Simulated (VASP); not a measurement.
ZnC2, 3 atoms in the cell. Symmetry: I4/mmm, No. 139, tetragonal system. Conventional cell: a = 3.984 Å, b = 3.984 Å, c = 5.030 Å, α = 90.00°, β = 90.00°, γ = 90.00°. Zn (site symmetry 4/mmm) has 2 C at 1.89 Å within 2.5 Å. C (site symmetry 4mm) has 1 C at 1.24 Å within 1.7 Å. 

- Program: VASP 6.6.1
- Task: single point
- Functional: PBEsol
- Potentials or basis: VASP PAW PBE potentials, release 64 (Zn, C)
- Cutoff: 600 eV
- k mesh: 8 × 8 × 8
- Occupations: gaussian, width 0.1 eV
- Spin: no spin polarisation
- Dipole correction: no
- Further INCAR settings: ALGO = Normal; EDIFF = 1e-06; NBANDS = 17

Potentials or basis: VASP PAW PBE potentials, release 64 (Zn, C).

Launch:

```bash
$ cat potpaw_PBE.64/Zn/POTCAR potpaw_PBE.64/C/POTCAR > POTCAR
$ mpirun -np 1 vasp_std > vasp.out
```

Hardware: 1 thread of Intel Xeon 8481C, with other jobs on the host.

Problem. Estimate the wall time of this run.

Solution. Wall time 39 s on 1 thread of Intel Xeon 8481C, on a shared host, peak memory 0.2 GiB. Counts: scf iterations 13, k points 59.
